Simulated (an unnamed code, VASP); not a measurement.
## Nb3C: VASP beside the unnamed code

```
CELL_PARAMETERS angstrom
0.00000 4.76431 4.76431
4.76431 0.00000 4.76431
4.76431 4.76431 0.00000
ATOMIC_POSITIONS crystal
Nb 0.86489 0.86489 0.86489
Nb 0.86489 0.86489 0.40532
Nb 0.86489 0.40532 0.86489
Nb 0.40532 0.86489 0.86489
Nb 0.00000 0.00000 0.00000
Nb 0.50000 0.50000 0.50000
C 0.25000 0.25000 0.25000
C 0.75000 0.75000 0.75000
```

Alike in both runs: functional PBE; k mesh 4 × 4 × 4; occupations gaussian, width 0.1 eV; no spin polarisation.

The unnamed code relaxed the structure, and its values are those at the end. VASP's run is a single point on that final structure, the one shown.

```csv
,VASP,unnamed code
version,VASP 6.6.1,unnamed code
potentials or method,"VASP PAW PBE potentials, release 64 (Nb_sv, C)","scalar-relativistic, plane waves, PAW"
plane-wave cutoff (eV),520,420
valence electrons in the cell,86,86
```

The unnamed code gave:

```
gap on the k mesh at the Fermi level (eV) : none
pressure (GPa)                            : 0.0
rms of the force components (eV/Å)        : 0.001
```

Q: What did VASP give for the same quantities?

A: gap on the k mesh at the Fermi level (eV): none; pressure (GPa): -0.2; rms of the force components (eV/Å): 0.014.

A gap of «none» marks a metal or a gap that the smearing closes.

Time and hardware:

- unnamed code: 74 s of wall time on 1 thread of an Arm Neoverse V1, started by `dft run input.yaml --threads 1 --pin off --max-ram 2560MiB --backend cpu --events-out ev --progress --plain --runs-dir out`.

Each time is that of a single run on a host shared with other jobs, which can slow it. The unnamed code's time covers its whole relaxation, of 11 steps. The unnamed code was a development build.
